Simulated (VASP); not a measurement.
# Hf8HO16 (a cell with a defect) in VASP: a series of runs

Runs on Hf8HO16 (a cell with a defect). Level: PBE. Tasks: single point.

All numbers are computed with VASP 6.6.1; they aren't measurements. Logs are shortened: lines on timing, memory, paths and dates and some standing lists are left out, and cuts for length are marked.

## Step 1: The cell of the first run

The cell holds a defect, 25 atoms: a = 7.471 Å, b = 6.784 Å, c = 7.336 Å, α = 63.75°, β = 65.72°, γ = 61.72°.

## Step 2: Single point, PBE

INCAR

```
SYSTEM = Hf8HO16
PREC = Accurate
ENCUT = 520
EDIFF = 1E-6
ISMEAR = -1
SIGMA = 0.01
LREAL = .False.
LASPH = .True.
NELM = 120
ALGO = Normal
ISIF = 2
LWAVE = .False.
LCHARG = .False.
GGA = PE
NELECT = 176.0
NBANDS = 106
GGA_COMPAT = .False.
```

KPOINTS

```
Automatic mesh
0
Gamma
  1 1 1
  0 0 0
```

POSCAR

```
Hf8HO16
1.0
   -0.8929106187      5.2124939765      5.2775973300
    4.2687115496      0.0000000000      5.2725637241
    5.1616221682      5.2124939765     -0.0050336059
Hf O H
8 16 1
Direct
    0.4358653535      0.2661459247      0.0095108195
    0.9410517859      0.7638421441      0.5031967457
    0.0002473160      0.7843411109      0.9385431895
    0.5033987436      0.2715764744      0.4460352150
    0.0476446565      0.2384002033      0.4821698090
    0.5486128865      0.7445017612      0.9705851082
    0.4674536224      0.7318625075      0.5680598062
    0.9822298335      0.2206832671      0.0483359019
    0.1282673029      0.8446010251      0.5998945036
    0.6190889215      0.3535454647      0.1067923219
    0.0954260425      0.4204955938      0.1303133139
    0.5951160077      0.9164789632      0.6355569069
    0.3533866230      0.6622487982      0.8921423296
    0.8536338671      0.1621659319      0.3906003849
    0.3852184993      0.0839472983      0.3645153461
    0.8835579392      0.5863432260      0.8594759020
    0.2952244342      0.0249910124      0.0492375445
    0.7916645582      0.5360016851      0.5338152802
    0.0454190566      0.1229295585      0.7939814188
    0.5673636993      0.6204594994      0.2952840423
    0.1956148070      0.4781412597      0.4433332942
    0.6892046840      0.9762019396      0.9469029116
    0.4430748648      0.3848636171      0.6925460252
    0.9378131420      0.8869803478      0.1920108466
    0.7146992447      0.5515326793      0.3031818385
```

Potentials or basis: VASP PAW PBE potentials, release 64 (Hf_pv, O, H).

Launch:

```bash
cat potpaw_PBE.64/Hf_pv/POTCAR potpaw_PBE.64/O/POTCAR potpaw_PBE.64/H/POTCAR > POTCAR
mpirun -np 1 vasp_gam > vasp.out
```

OUTCAR:

```text
SYSTEM = Hf8HO16
   PREC = Accurate
   ENCUT = 520
   EDIFF = 1E-6
   ISMEAR = -1
   LREAL = .False.
   LASPH = .True.
   NELM = 120
   ISIF = 2
   GGA = PE
   NELECT = 176.0

 ion  position               nearest neighbor table
   1  0.436  0.266  0.010-  22 2.05  23 2.08  10 2.16  11 2.19  17 2.20  13 2.27  15 2.29   6 3.34
                             7 3.40   8 3.43   4 3.46   5 3.48   3 3.49   6 3.59
   2  0.941  0.764  0.503-  21 2.03  24 2.06   9 2.16  18 2.19  12 2.23  14 2.28  16 2.29   5 3.33
                             8 3.43   4 3.45   3 3.47   7 3.47   6 3.47   5 3.59
   3  0.000  0.784  0.939-  22 2.05  24 2.07  11 2.16   9 2.18  19 2.19  16 2.26  13 2.28   8 3.33
                             7 3.40   6 3.42   5 3.43   2 3.47   1 3.49   8 3.60
   4  0.503  0.272  0.446-  21 2.05  23 2.07  12 2.11  10 2.17  15 2.22  14 2.26  20 2.32   5 3.41
                             2 3.45   1 3.46   7 3.48   7 3.48   8 3.54   6 3.57
   5  0.048  0.238  0.482-  19 2.06  18 2.07  14 2.15  15 2.17  21 2.23   9 2.26  11 2.27   2 3.33
                             7 3.40   4 3.41   3 3.43   8 3.47   1 3.48   2 3.59
   6  0.549  0.745  0.971-  17 2.05  13 2.12  16 2.15  12 2.16  22 2.19  20 2.19  10 2.25   7 3.29
                             1 3.34   3 3.42   2 3.47   8 3.50   4 3.57   1 3.59
   7  0.467  0.732  0.568-  13 2.08  18 2.11  15 2.13  20 2.17  23 2.19  12 2.19   9 2.21   6 3.29
                             5 3.40   1 3.40   3 3.40   2 3.47   4 3.48   4 3.48
   8  0.982  0.221  0.048-  19 2.05  17 2.07  24 2.16  16 2.16  14 2.21  11 2.27  10 2.33   3 3.33
                             2 3.43   1 3.43   5 3.47   6 3.50   4 3.54   3 3.60
   9  0.128  0.845  0.600-   2 2.16   3 2.18   7 2.21   5 2.26
  10  0.619  0.354  0.107-   1 2.16   4 2.17   6 2.25   8 2.33
  11  0.095  0.420  0.130-   3 2.16   1 2.19   8 2.27   5 2.27
  12  0.595  0.916  0.636-   4 2.11   6 2.16   7 2.19   2 2.23
  13  0.353  0.662  0.892-   7 2.08   6 2.12   1 2.27   3 2.28
  14  0.854  0.162  0.391-   5 2.15   8 2.21   4 2.26   2 2.28
  15  0.385  0.084  0.365-   7 2.13   5 2.17   4 2.22   1 2.29
  16  0.884  0.586  0.859-   6 2.15   8 2.16   3 2.26   2 2.29
  17  0.295  0.025  0.049-   6 2.05   8 2.07   1 2.20
  18  0.792  0.536  0.534-   5 2.07   7 2.11   2 2.19
  19  0.045  0.123  0.794-   8 2.05   5 2.06   3 2.19
  20  0.567  0.620  0.295-  25 0.99   7 2.17   6 2.19   4 2.32
  21  0.196  0.478  0.443-   2 2.03   4 2.05   5 2.23
  22  0.689  0.976  0.947-   3 2.05   1 2.05   6 2.19
  23  0.443  0.385  0.693-   4 2.07   1 2.08   7 2.19
  24  0.938  0.887  0.192-   2 2.06   3 2.07   8 2.16
  25  0.715  0.552  0.303-  20 0.99

  LATTYP: Found a base centered monoclinic cell.
 ALAT       =    10.3232492453
 B/A-ratio  =     1.0098552990
 C/A-ratio  =     0.6571515134
 COS(beta)  =    -0.6284796799

  Lattice vectors:

 A1 = (  -5.1616221683,   5.2124939765,   0.0050336059)
 A2 = (  -5.1616221682,  -5.2124939765,   0.0050336059)
 A3 = (   4.2687115496,   0.0000000000,   5.2725637241)

Analysis of symmetry for initial positions (statically):
=====================================================================
 Subroutine PRICEL returns:
 Original cell was already a primitive cell.

 Routine SETGRP: Setting up the symmetry group for a
 base centered monoclinic supercell.

 Subroutine GETGRP returns: Found  1 space group operations
 (whereof  1 operations were pure point group operations)
 out of a pool of  4 trial point group operations.

The static configuration has the point symmetry C_1 .

Analysis of symmetry for dynamics (positions and initial velocities):
=====================================================================
 Subroutine PRICEL returns:
 Original cell was already a primitive cell.

 Routine SETGRP: Setting up the symmetry group for a
 base centered monoclinic supercell.

 Subroutine GETGRP returns: Found  1 space group operations
 (whereof  1 operations were pure point group operations)
 out of a pool of  4 trial point group operations.

The dynamic configuration has the point symmetry C_1 .

 Subroutine INISYM returns: Found  1 space group operations
 (whereof  1 operations are pure point group operations),
 and found     1 'primitive' translations

----------------------------------------------------------------------------------------

                                     Primitive cell

  volume of cell :     283.9399

  direct lattice vectors                    reciprocal lattice vectors
    -0.892910619  5.212493977  5.277597330    -0.096792351  0.095923372  0.078363895
     4.268711550  0.000000000  5.272563724     0.096977163 -0.095923372  0.111147536
     5.161622168  5.212493977 -0.005033606     0.096792351  0.095923372 -0.078363895

  length of vectors
     7.471306205  6.783938865  7.335697799     0.157197178  0.175953511  0.157197178

  position of ions in fractional coordinates (direct lattice)
     0.435865353  0.266145925  0.009510820
     0.941051786  0.763842144  0.503196746
     0.000247316  0.784341111  0.938543190
     0.503398744  0.271576474  0.446035215
     0.047644656  0.238400203  0.482169809
     0.548612887  0.744501761  0.970585108
[... 17 lines left out ...]
     0.937813142  0.886980348  0.192010847
     0.714699245  0.551532679  0.303181839

  ion indices of the primitive-cell ions
   primitive index   ion index
                 1           1
                 2           2
                 3           3
                 4           4
                 5           5
                 6           6
[... 17 lines left out ...]
                24          24
                25          25

----------------------------------------------------------------------------------------

 KPOINTS: Automatic mesh

Automatic generation of k-mesh.
 Grid dimensions read from file:
 generate k-points for:    1    1    1

 Generating k-lattice:

  Cartesian coordinates                     Fractional coordinates (reciprocal lattice)
    -0.096792351  0.095923372  0.078363895     1.000000000  0.000000000  0.000000000
     0.096977163 -0.095923372  0.111147536    -0.000000000  1.000000000  0.000000000
     0.096792351  0.095923372 -0.078363895     0.000000000  0.000000000  1.000000000

  Length of vectors
     0.157197178  0.175953511  0.157197178

  Shift w.r.t. Gamma in fractional coordinates (k-lattice)
     0.000000000  0.000000000  0.000000000

 Subroutine IBZKPT returns following result:
 ===========================================

 Found      1 irreducible k-points:

 Following reciprocal coordinates:
            Coordinates               Weight
  0.000000  0.000000  0.000000      1.000000
   k-points           NKPTS =      1   k-points in BZ     NKDIM =      1   number of bands    NBANDS=    106
   number of dos      NEDOS =    301   number of ions     NIONS =     25
   total plane-waves  NPLWV = 156800
   dimension x,y,z NGX =    56 NGY =   50 NGZ =   56
   dimension x,y,z NGXF=   112 NGYF=  100 NGZF=  112
   ions per type =               8  16   1
   NGX,Y,Z   is equivalent  to a cutoff of  12.46, 12.25, 12.69 a.u.
   NGXF,Y,Z  is equivalent  to a cutoff of  24.92, 24.51, 25.38 a.u.
 SYSTEM =  Hf8HO16
   PREC   = accura    normal or accurate (medium, high low for compatibility)
   ISTART =      0    job   : 0-new  1-cont  2-samecut
   ICHARG =      2    charge: 1-file 2-atom 10-const
   ISPIN  =      1    spin polarized calculation?
   LNONCOLLINEAR =      F non collinear calculations
   LSORBIT =      F    spin-orbit coupling
   LASPH  =      T    aspherical Exc in radial PAW
   ENCUT  =  520.0 eV  38.22 Ry    6.18 a.u.  13.89 12.61 13.64*2*pi/ulx,y,z
   NELM   =    120;   NELMIN=  2; NELMDL= -5     # of ELM steps
   EDIFF  = 0.1E-05   stopping-criterion for ELM
   LREAL  =      F    real-space projection
   EDIFFG = 0.1E-04   stopping-criterion for IOM
   NSW    =      0    number of steps for IOM
   IBRION =     -1    ionic relax: 0-MD 1-quasi-New 2-CG
   NFREE  =      0    steps in history (QN), initial steepest desc. (CG)
   ISIF   =      2    stress and relaxation
   ISYM   =      2    0-nonsym 1-usesym 2-fastsym
   POTIM  = 0.5000    time-step for ionic-motion
   TEBEG  =    0.0;   TEEND  =   0.0 temperature during run
   PSTRESS=    0.0 pullay stress
   NELECT =     176.0000    total number of electrons
   NUPDOWN=      -1.0000    fix difference up-down
   EMIN   =  10.00;   EMAX   =-10.00  energy-range for DOS
   EFERMI =   0.00;   METHOD = LEGACY
   ISMEAR =    -1;   SIGMA  =   0.01  broadening in eV -4-tet -1-fermi 0-gaus
   EFERMI_NEDOS =   21; number of points for ismear=-14 and -15
   IALGO  =     38    algorithm
   IMIX   =      4    mixing-type and parameters
     AMIX     =   0.40;   BMIX     =  1.00
     AMIX_MAG =   1.60;   BMIX_MAG =  1.00
  volume/ion in A,a.u.               =      11.36        76.64
  Fermi-wavevector in a.u.,A,eV,Ry     =   1.395844  2.637763 26.509332  1.948381
  Thomas-Fermi vector in A             =   2.519256
   LORBIT       =      0    0 simple, 1 ext, 2 COOP (PROOUT), +10 PAW based schemes
   GGA     = PE    functional components
   LHFCALC =     F    Hartree Fock is set to
   AEXX    =    0.0000 exact exchange contribution
   IVDW    =     0    specifies the selected vdW correction
   LEPSILON=     F    determine dielectric tensor
   LRPA    =     F    only Hartree local field effects (RPA)
 non-spin polarized calculation
  energy-cutoff  :      520.00
  volume of cell :      283.94
 maximum number of plane-waves:      3825
 NGX is ok and might be reduce to    54
   NGX = 27   NGY = 25   NGZ = 27

 number of electron     176.0000006 magnetization

 Free energy of the ion-electron system (eV)
  ---------------------------------------------------
  ext. energy  EPLUGINS =         0.00000000
  ---------------------------------------------------
  free energy    TOTEN  =      -251.35765973 eV

  energy without entropy =     -251.35765973  energy(sigma->0) =     -251.35765973

 E-fermi :   3.1970     XC(G=0): -11.2960

 val. band max:        2.9015432717   @ k =   0.0000   0.0000   0.0000
 cond. band min:       7.3029777559   @ k =   0.0000   0.0000   0.0000
 fundamental gap:      4.4014344843
 Fermi energy:         3.1969761191

 k-point     1 :       0.0000    0.0000    0.0000
  band No.  band energies     occupation
      1     -26.7577      2.00000
      2     -26.6462      2.00000
      3     -26.6204      2.00000
      4     -26.5866      2.00000
      5     -26.5693      2.00000
      6     -26.5463      2.00000
[... 92 lines left out ...]
     99       8.5750      0.00000
    100       8.6803      0.00000
 [bands above 100 left out]

------------------------ aborting loop because EDIFF is reached ----------------------------------------

  FORCE on cell =-STRESS in cart. coord.  units (eV):
  Direction    XX          YY          ZZ          XY          YZ          ZX
  --------------------------------------------------------------------------------------
  -------------------------------------------------------------------------------------
  Total      -13.1328889     -9.5494792    -17.0547334      1.6096880     -0.4708551      1.6933800
  in kB      -74.1044844    -53.8845060    -96.2341368      9.0829290     -2.6568775      9.5551748
  external PRESSURE =     -74.7410424 kB  Pullay stress =       0.0000000 kB

 VOLUME and BASIS-vectors are now :
 -----------------------------------------------------------------------------
  energy-cutoff  :      520.00
  volume of cell :      283.94
      direct lattice vectors                 reciprocal lattice vectors
    -0.892910619  5.212493977  5.277597330    -0.096792351  0.095923372  0.078363895
     4.268711550  0.000000000  5.272563724     0.096977163 -0.095923372  0.111147536
     5.161622168  5.212493977 -0.005033606     0.096792351  0.095923372 -0.078363895

 POSITION                                       TOTAL-FORCE (eV/Angst)
 -----------------------------------------------------------------------------------
      0.79600      2.32152      3.70355         0.025200     -0.108689     -0.010170
      5.01766      7.52814      8.99137         0.058150     -0.114600      0.015487
      8.19231      4.89344      4.13207        -0.096715     -0.022719      0.062096
      3.01206      4.94892      4.08639        -0.189636     -0.055683      0.116012
      3.46390      2.76165      1.50600        -0.048737      0.140864     -0.004067
      7.69799      7.91881      6.81591        -0.127116      0.068540      0.068296
[... 17 lines left out ...]
      3.93997      5.88920      9.62509         0.022279      0.085853     -0.184361
      3.28108      5.30570      6.67836        -0.026119      0.067811      0.003904
 -----------------------------------------------------------------------------------
    total drift:                                0.000201     -0.000847      0.000647

  FREE ENERGIE OF THE ION-ELECTRON SYSTEM (eV)
  ---------------------------------------------------
  free  energy   TOTEN  =      -251.3576597250 eV

  energy  without entropy=     -251.3576597250  energy(sigma->0) =     -251.35765973
```

Wall time 72 s (1 thread of Intel Xeon 8481C, shared host); peak memory 0.38 GiB.

Results:

| Property | Result |
| --- | --- |
| Free energy | -251.3577 eV |
| Largest force | 0.250 eV/Å |

Forces in eV/Å, atoms in the order of the input:
```
Hf   0.025 -0.109 -0.010
Hf   0.058 -0.115  0.015
Hf  -0.097 -0.023  0.062
Hf  -0.190 -0.056  0.116
Hf  -0.049  0.141 -0.004
Hf  -0.127  0.069  0.068
Hf   0.139  0.019  0.107
Hf   0.002 -0.026 -0.097
O    0.139  0.142 -0.090
O    0.152  0.106 -0.126
O   -0.138  0.128  0.037
O   -0.125  0.139 -0.041
O   -0.147 -0.111  0.098
O   -0.073 -0.115  0.069
O    0.157 -0.089 -0.092
O    0.179 -0.120  0.003
O    0.105  0.119 -0.073
O    0.045  0.081 -0.131
O   -0.016 -0.045  0.189
O    0.045 -0.182  0.064
O   -0.089 -0.050  0.118
O   -0.069 -0.129  0.126
O    0.077  0.072 -0.227
O    0.022  0.086 -0.184
H   -0.026  0.068  0.004
```

Levels at points of the mesh, in eV from the Fermi level:
| k point | band 86 | band 87 | band 88 | band 89 | band 90 | band 91 |
| --- | --- | --- | --- | --- | --- | --- |
| (0.00, 0.00, 0.00) | -0.66 | -0.46 | -0.30 | 4.11 | 4.35 | 4.57 |

Caveat: the k points lie up to 1.11 Å⁻¹ apart, too coarse for converged energies, forces and pressures; the cell carries a net charge on a neutralising background, which shifts energy and pressure; the cell is charged against a uniform background, so pressure and absolute levels hang on convention; spin-orbit coupling is left out, which moves the levels of the heavy elements.

## Step 3: Single point, PBE

Changes to INCAR since step 2:

```diff
@@ -14,3 +14,3 @@
 GGA = PE
-NELECT = 176.0
+NELECT = 178.0
 NBANDS = 106
```

KPOINTS

```
regular mesh
0
Gamma
  1 1 1
  0 0 0
```

POSCAR

```
Hf8HO16
1.0
   -0.8929106187      5.2124939765      5.2775973300
    4.2687115496      0.0000000000      5.2725637241
    5.1616221682      5.2124939765     -0.0050336059
Hf O H
8 16 1
Direct
    0.4392371151      0.2721562633      0.0073085314
    0.9342040964      0.7684199155      0.5130885832
   -0.0067111352      0.7701454910      0.9570360242
    0.4942993867      0.2826572972      0.4470184584
    0.0427587048      0.2348235251      0.4927498338
    0.5635612535      0.7336679676      1.0034102827
    0.4733660051      0.7235572557      0.5641931935
    0.9843690888      0.2235972733      0.0524929415
    0.1179982376      0.8456408848      0.6147768794
    0.6287132076      0.3439380962      0.1150732345
    0.1150817663      0.4058589203      0.1305994131
    0.6012174396      0.9202691839      0.6306629126
    0.3649844449      0.6546192074      0.8961125077
    0.8567902098      0.1629250378      0.3908728913
    0.3838948421      0.0835904065      0.3680733224
    0.8955508545      0.5725309613      0.8360322099
    0.2986429478      0.0348982629      0.0343639669
    0.7863210445      0.5333401328      0.5334140545
    0.0339463433      0.1229933927      0.8037295449
    0.4735202597      0.6437546156      0.3240837205
    0.1808412626      0.4648583182      0.4591874468
    0.6916127109      0.9893166340      0.9361209416
    0.4406722072      0.3817634097      0.6993788653
    0.9466877218      0.8823437938      0.1964297957
    0.7877935144      0.6206027700      0.1482390209
```

Potentials or basis: VASP PAW PBE potentials, release 64 (Hf_pv, O, H).

Launch:

```bash
cat potpaw_PBE.64/Hf_pv/POTCAR potpaw_PBE.64/O/POTCAR potpaw_PBE.64/H/POTCAR > POTCAR
mpirun -np 1 vasp_gam > vasp.out
```

It took 1.8 min on 1 thread of Intel Xeon 8481C, shared host; peak memory 0.37 GiB.

The run converged. Its results:

* Free energy: -239.7612 eV
* Largest force: 0.308 eV/Å

Forces on the atoms (eV/Å):
```
Hf   0.073 -0.158  0.058
Hf   0.196 -0.001  0.196
Hf  -0.052  0.052  0.091
Hf  -0.041  0.102  0.035
Hf  -0.026  0.160 -0.034
Hf   0.126  0.224 -0.083
Hf   0.176  0.046 -0.049
Hf   0.189  0.080 -0.028
O    0.073  0.014 -0.007
O    0.171  0.072 -0.038
O   -0.161  0.074  0.084
O   -0.221  0.131  0.136
O   -0.209 -0.172  0.008
O   -0.187 -0.098  0.141
O    0.150 -0.188  0.019
O    0.046 -0.173 -0.211
O    0.115  0.077 -0.147
O    0.020  0.025 -0.149
O   -0.045 -0.033  0.177
O   -0.188 -0.129  0.143
O   -0.134 -0.130  0.099
O   -0.226 -0.101  0.031
O    0.077  0.038 -0.195
O    0.024  0.053 -0.303
H    0.054  0.035  0.027
```

Levels at points of the mesh, in eV from the Fermi level:
```csv
k point,band 86,band 87,band 88,band 89,band 90,band 91,band 92,band 93
"(0.00, 0.00, 0.00)",-1.60,-1.29,-1.10,-0.35,3.27,3.54,3.76,3.91
```

Caveat: the k points lie up to 1.11 Å⁻¹ apart, too coarse for converged energies, forces and pressures; the cell carries a net charge on a neutralising background, which shifts energy and pressure; the cell is charged against a uniform background, so pressure and absolute levels hang on convention; spin-orbit coupling is left out, which moves the levels of the heavy elements.
